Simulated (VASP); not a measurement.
# MgI2 (P-3m1) in VASP: notebook

The runs below take MgI2 through single point, with PBE, LDA.

Program: VASP 6.6.1. These are calculated values, not measurements. Logs are shortened: lines on timing, memory, paths and dates and some standing lists are left out, and cuts for length are marked.

## (1) The cell of the first run

It takes space group P-3m1 (No. 164, trigonal). The conventional cell has a = 4.157 Å, b = 4.157 Å, c = 6.876 Å, α = 90.00°, β = 90.00°, γ = 120.00°. Within 3.8 Å of Mg (site symmetry -3m) lie 6 I at 2.92 Å. Within 3.8 Å of I (site symmetry 3m) lie 3 Mg at 2.92 Å.

## (2) Single point, PBE

Contents of INCAR:

```
ALGO     = Normal         # electronic algorithm
EDIFF    = 1E-6           # SCF threshold, eV
ENCUT    = 600            # plane-wave cutoff, eV
GGA      = PE             # functional
GGA_COMPAT= False        
ISIF     = 2              # what is computed and relaxed
ISMEAR   = -5             # smearing method
LASPH    = True           # aspherical terms in the spheres
LCHARG   = True           # write CHGCAR
LELF     = True           # ELF
LREAL    = False          # projectors in reciprocal space
LVHAR    = True         
LWAVE    = False          # write WAVECAR
NBANDS   = 15             # bands
NELM     = 120            # most SCF steps
PREC     = Accurate       # precision mode
SIGMA    = 0.1            # smearing width, eV
```

Contents of KPOINTS:

```
k-points
0
Gamma
  6 6 4
```

Contents of POSCAR:

```
MgI2
1.0
    4.1566377955      0.0000000000      0.0000000000
   -2.0783188977      3.5997539252      0.0000000000
    0.0000000000      0.0000000000      6.8756120274
Mg I
1 2
Direct
    0.0000000000      0.0000000000      0.0000000000
    0.3333333333      0.6666666667      0.2425739793
    0.6666666667      0.3333333333      0.7574260207
```

Potentials or basis: VASP PAW PBE potentials, release 64 (Mg, I).

Command:

```sh
cat potpaw_PBE.64/Mg/POTCAR potpaw_PBE.64/I/POTCAR > POTCAR
mpirun -np 1 vasp_std > vasp.out
```

OUTCAR:

```text
EDIFF = 1E-6
   ENCUT = 600
   GGA = PE
   ISIF = 2
   ISMEAR = -5
   LASPH = True
   LREAL = False
   NELM = 120
   PREC = Accurate

 ion  position               nearest neighbor table
   1  0.000  0.000  0.000-   2 2.92   3 2.92   2 2.92   3 2.92   3 2.92   2 2.92
   2  0.333  0.667  0.243-   1 2.92   1 2.92   1 2.92
   3  0.667  0.333  0.757-   1 2.92   1 2.92   1 2.92

  LATTYP: Found a hexagonal cell.
 ALAT       =     4.1566377955
 C/A-ratio  =     1.6541282560

  Lattice vectors:

 A1 = (   4.1566377955,   0.0000000000,   0.0000000000)
 A2 = (  -2.0783188977,   3.5997539252,   0.0000000000)
 A3 = (   0.0000000000,   0.0000000000,   6.8756120274)

Analysis of symmetry for initial positions (statically):
=====================================================================
 Subroutine PRICEL returns:
 Original cell was already a primitive cell.

 Routine SETGRP: Setting up the symmetry group for a
 hexagonal supercell.

 Subroutine GETGRP returns: Found 12 space group operations
 (whereof 12 operations were pure point group operations)
 out of a pool of 24 trial point group operations.

The static configuration has the point symmetry D_3d.

Analysis of symmetry for dynamics (positions and initial velocities):
=====================================================================
 Subroutine PRICEL returns:
 Original cell was already a primitive cell.

 Routine SETGRP: Setting up the symmetry group for a
 hexagonal supercell.

 Subroutine GETGRP returns: Found 12 space group operations
 (whereof 12 operations were pure point group operations)
 out of a pool of 24 trial point group operations.

The dynamic configuration has the point symmetry D_3d.

 Subroutine INISYM returns: Found 12 space group operations
 (whereof 12 operations are pure point group operations),
 and found     1 'primitive' translations

----------------------------------------------------------------------------------------

                                     Primitive cell

  volume of cell :     102.8789

  direct lattice vectors                    reciprocal lattice vectors
     4.156637796  0.000000000  0.000000000     0.240579057  0.138898383  0.000000000
    -2.078318898  3.599753925  0.000000000     0.000000000  0.277796766  0.000000000
     0.000000000  0.000000000  6.875612027     0.000000000  0.000000000  0.145441598

  length of vectors
     4.156637796  4.156637795  6.875612027     0.277796766  0.277796766  0.145441598

  position of ions in fractional coordinates (direct lattice)
     0.000000000  0.000000000  0.000000000
     0.333333333  0.666666667  0.242573979
     0.666666667  0.333333333  0.757426021

  ion indices of the primitive-cell ions
   primitive index   ion index
                 1           1
                 2           2
                 3           3

----------------------------------------------------------------------------------------

 KPOINTS: k-points

Automatic generation of k-mesh.
 Grid dimensions read from file:
 generate k-points for:    6    6    4

 Generating k-lattice:

  Cartesian coordinates                     Fractional coordinates (reciprocal lattice)
     0.040096509  0.023149731  0.000000000     0.166666667  0.000000000  0.000000000
     0.000000000  0.046299461  0.000000000     0.000000000  0.166666667  0.000000000
     0.000000000  0.000000000  0.036360399     0.000000000  0.000000000  0.250000000

  Length of vectors
     0.046299461  0.046299461  0.036360399

  Shift w.r.t. Gamma in fractional coordinates (k-lattice)
     0.000000000  0.000000000  0.000000000

 TETIRR: Found    182 inequivalent tetrahedra from      864

 Subroutine IBZKPT returns following result:
 ===========================================

 Found     24 irreducible k-points:

 Following reciprocal coordinates:
            Coordinates               Weight
  0.000000  0.000000  0.000000      1.000000
  0.166667  0.000000  0.000000      6.000000
  0.333333  0.000000  0.000000      6.000000
  0.500000  0.000000  0.000000      3.000000
  0.166667  0.166667  0.000000      6.000000
  0.333333  0.166667  0.000000     12.000000
[... 16 lines left out ...]
  0.333333  0.166667  0.500000     12.000000
  0.333333  0.333333  0.500000      2.000000
   k-points           NKPTS =     24   k-points in BZ     NKDIM =     24   number of bands    NBANDS=     15
   number of dos      NEDOS =    301   number of ions     NIONS =      3
   total plane-waves  NPLWV =  72576
   dimension x,y,z NGX =    36 NGY =   36 NGZ =   56
   dimension x,y,z NGXF=    72 NGYF=   72 NGZF=  112
   ions per type =               1   2
   NGX,Y,Z   is equivalent  to a cutoff of  14.40, 14.40, 13.54 a.u.
   NGXF,Y,Z  is equivalent  to a cutoff of  28.80, 28.80, 27.08 a.u.
 SYSTEM =  unknown system
   PREC   = accura    normal or accurate (medium, high low for compatibility)
   ISTART =      0    job   : 0-new  1-cont  2-samecut
   ICHARG =      2    charge: 1-file 2-atom 10-const
   ISPIN  =      1    spin polarized calculation?
   LNONCOLLINEAR =      F non collinear calculations
   LSORBIT =      F    spin-orbit coupling
   LASPH  =      T    aspherical Exc in radial PAW
   ENCUT  =  600.0 eV  44.10 Ry    6.64 a.u.   8.30  8.30 13.73*2*pi/ulx,y,z
   NELM   =    120;   NELMIN=  2; NELMDL= -5     # of ELM steps
   EDIFF  = 0.1E-05   stopping-criterion for ELM
   LREAL  =      F    real-space projection
   EDIFFG = 0.1E-04   stopping-criterion for IOM
   NSW    =      0    number of steps for IOM
   IBRION =     -1    ionic relax: 0-MD 1-quasi-New 2-CG
   NFREE  =      0    steps in history (QN), initial steepest desc. (CG)
   ISIF   =      2    stress and relaxation
   ISYM   =      2    0-nonsym 1-usesym 2-fastsym
   POTIM  = 0.5000    time-step for ionic-motion
   TEBEG  =    0.0;   TEEND  =   0.0 temperature during run
   PSTRESS=    0.0 pullay stress
   NELECT =      16.0000    total number of electrons
   NUPDOWN=      -1.0000    fix difference up-down
   EMIN   =  10.00;   EMAX   =-10.00  energy-range for DOS
   EFERMI =   0.00;   METHOD = LEGACY
   ISMEAR =    -5;   SIGMA  =   0.10  broadening in eV -4-tet -1-fermi 0-gaus
   EFERMI_NEDOS =   21; number of points for ismear=-14 and -15
   IALGO  =     38    algorithm
   IMIX   =      4    mixing-type and parameters
     AMIX     =   0.40;   BMIX     =  1.00
     AMIX_MAG =   1.60;   BMIX_MAG =  1.00
  volume/ion in A,a.u.               =      34.29       231.42
  Fermi-wavevector in a.u.,A,eV,Ry     =   0.880385  1.663687 10.545576  0.775078
  Thomas-Fermi vector in A             =   2.000738
   LORBIT       =      0    0 simple, 1 ext, 2 COOP (PROOUT), +10 PAW based schemes
   GGA     = PE    functional components
   LHFCALC =     F    Hartree Fock is set to
   AEXX    =    0.0000 exact exchange contribution
   IVDW    =     0    specifies the selected vdW correction
   LEPSILON=     F    determine dielectric tensor
   LRPA    =     F    only Hartree local field effects (RPA)
 non-spin polarized calculation
 Fermi weights with tetrahedron method with Bloechl corrections
  energy-cutoff  :      600.00
  volume of cell :      102.88
 maximum number of plane-waves:      3450
 NGX is ok and might be reduce to    36

 number of electron      16.0000001 magnetization

 Free energy of the ion-electron system (eV)
  ---------------------------------------------------
  ext. energy  EPLUGINS =         0.00000000
  ---------------------------------------------------
  free energy    TOTEN  =        -7.69824574 eV

  energy without entropy =       -7.69824574  energy(sigma->0) =       -7.69824574

 E-fermi :   2.2929     XC(G=0):  -8.2005

 val. band max:        2.2887762257   @ k =   0.0000   0.0000   0.0000
 cond. band min:       5.7984312561   @ k =   0.5000   0.0000   0.2500
 fundamental gap:      3.5096550304
 Fermi energy:         2.2929498736

 k-point     1 :       0.0000    0.0000    0.0000
  band No.  band energies     occupation
      1      -9.7835      2.00000
      2      -9.0767      2.00000
      3      -1.2449      2.00000
      4       1.8282      2.00000
      5       1.8282      2.00000
      6       2.2074      2.00000
      7       2.2074      2.00000
      8       2.2888      2.00000
      9       5.9671      0.00000
     10       7.0498      0.00000
     11       8.9681      0.00000
     12       8.9681      0.00000
     13       9.7570      0.00000
     14      10.4282      0.00000
     15      10.4282      0.00000

 k-point     2 :       0.1667    0.0000    0.0000
  band No.  band energies     occupation
      1      -9.6430      2.00000
      2      -9.0058      2.00000
      3      -1.0521      2.00000
      4       0.8439      2.00000
      5       1.3576      2.00000
      6       1.5193      2.00000
      7       2.1525      2.00000
      8       2.1891      2.00000
      9       6.8356      0.00000
     10       7.6780      0.00000
     11       8.4755      0.00000
     12       9.3303      0.00000
     13       9.4789      0.00000
     14      10.2808      0.00000
     15      10.8177      0.00000

 k-point     3 :       0.3333    0.0000    0.0000
  band No.  band energies     occupation
      1      -9.3081      2.00000
      2      -8.8819      2.00000
      3      -0.8836      2.00000
      4      -0.3049      2.00000
      5       0.3340      2.00000
      6       1.0807      2.00000
      7       1.8084      2.00000
      8       1.9420      2.00000
      9       6.3290      0.00000
     10       7.7440      0.00000
     11       8.2059      0.00000
     12       9.3612      0.00000
     13       9.8664      0.00000
     14      11.0125      0.00000
     15      11.3473      0.00000
[... 343 lines left out ...]
 k-point    23 :       0.3333    0.1667    0.5000
  band No.  band energies     occupation
      1      -9.0269      2.00000
      2      -8.9143      2.00000
      3      -1.1408      2.00000
      4      -0.6689      2.00000
      5       0.3472      2.00000
      6       0.7414      2.00000
      7       1.5771      2.00000
      8       1.7065      2.00000
      9       6.5570      0.00000
     10       7.8737      0.00000
     11       8.5347      0.00000
     12       9.1676      0.00000
     13       9.3850      0.00000
     14      10.5645      0.00000
     15      11.4875      0.00000

 k-point    24 :       0.3333    0.3333    0.5000
  band No.  band energies     occupation
      1      -8.9029      2.00000
      2      -8.9029      2.00000
      3      -0.8798      2.00000
      4      -0.4756      2.00000
      5      -0.4756      2.00000
      6       0.0771      2.00000
      7       1.7388      2.00000
      8       1.7388      2.00000
      9       7.0773      0.00000
     10       8.0506      0.00000
     11       8.0506      0.00000
     12       9.6239      0.00000
     13      10.5890      0.00000
     14      10.8562      0.00000
     15      11.0862      0.00000

------------------------ aborting loop because EDIFF is reached ----------------------------------------

  FORCE on cell =-STRESS in cart. coord.  units (eV):
  Direction    XX          YY          ZZ          XY          YZ          ZX
  --------------------------------------------------------------------------------------
  -------------------------------------------------------------------------------------
  Total        0.6478424      0.6478424      0.7806521      0.0000000      0.0000000     -0.0000000
  in kB       10.0891278     10.0891278     12.1574299      0.0000000      0.0000000     -0.0000000
  external PRESSURE =      10.7785618 kB  Pullay stress =       0.0000000 kB

 VOLUME and BASIS-vectors are now :
 -----------------------------------------------------------------------------
  energy-cutoff  :      600.00
  volume of cell :      102.88
      direct lattice vectors                 reciprocal lattice vectors
     4.156637796  0.000000000  0.000000000     0.240579057  0.138898383  0.000000000
    -2.078318898  3.599753925  0.000000000     0.000000000  0.277796766  0.000000000
     0.000000000  0.000000000  6.875612027     0.000000000  0.000000000  0.145441598

 POSITION                                       TOTAL-FORCE (eV/Angst)
 -----------------------------------------------------------------------------------
      0.00000      0.00000      0.00000        -0.000000      0.000000      0.000000
     -0.00000      2.39984      1.66784         0.000000      0.000000      0.000750
      2.07832      1.19992      5.20777         0.000000     -0.000000     -0.000750
 -----------------------------------------------------------------------------------
    total drift:                                0.000000     -0.000000     -0.000000

  FREE ENERGIE OF THE ION-ELECTRON SYSTEM (eV)
  ---------------------------------------------------
  free  energy   TOTEN  =        -7.6982457369 eV

  energy  without entropy=       -7.6982457369  energy(sigma->0) =       -7.69824574
```

It took 45 s on 1 thread of Intel Xeon 8481C, shared host; peak memory 0.27 GiB.

Results:

| Quantity | Value |
| --- | --- |
| Free energy | -7.6982 eV |
| Pressure | 1.1 GPa |
| Band gap on the k mesh | 3.51 eV (least direct gap 3.68 eV) |

Caveat: spin-orbit coupling is left out, which moves the levels of the heavy elements; this functional lacks dispersion, which binds layers or chains, so the pressure and a relaxed spacing across them are unreliable. A k mesh can miss the band edges.

## (3) Single point, PBE

Contents of INCAR:

```
SYSTEM = MgI2
PREC = Accurate
ENCUT = 600
EDIFF = 1E-6
ISMEAR = 1
SIGMA = 0.2
LREAL = .False.
LASPH = .True.
NELM = 120
ALGO = Normal
ISIF = 2
LWAVE = .False.
LCHARG = .False.
GGA = PE
NBANDS = 15
GGA_COMPAT = .False.
```

Contents of KPOINTS:

```
regular mesh
0
Gamma
  6 6 4
  0 0 0
```

POSCAR is that of step 2.

Potentials or basis: VASP PAW PBE potentials, release 64 (Mg, I).

Command:

```sh
cat potpaw_PBE.64/Mg/POTCAR potpaw_PBE.64/I/POTCAR > POTCAR
mpirun -np 1 vasp_std > vasp.out
```

It took 60 s on 1 thread of Intel Xeon (Emerald Rapids), shared host; peak memory 0.27 GiB.

It converged, with:

```yaml
Free_energy: -7.6958 eV
Pressure: 1.1 GPa
Band_gap_on_the_k_mesh: 3.51 eV (least direct gap 3.68 eV)
```

Stress tensor (GPa, compression positive):
```
1.03 0.00 0.00
0.00 1.03 0.00
0.00 0.00 1.14
```

Levels at points of the mesh, in eV from the valence-band top:
```
           k point  band 5  band 6  band 7  band 8  band 9  band 10  band 11  band 12
(0.00, 0.00, 0.00)   -0.46   -0.08   -0.08    0.00    3.68     4.76     6.68     6.68
(0.50, 0.00, 0.00)   -1.86   -1.38   -0.91   -0.46    3.62     5.32     5.51     6.93
(0.00, 0.00, 0.50)   -0.36   -0.36   -0.18   -0.18    4.63     4.85     6.50     6.50
(0.50, 0.00, 0.50)   -1.21   -1.13   -0.80   -0.70    3.53     5.21     5.68     6.07
```

Caveat: spin-orbit coupling is left out, which moves the levels of the heavy elements; this functional lacks dispersion, which binds layers or chains, so the pressure and a relaxed spacing across them are unreliable.

[end of part 1 of 2]
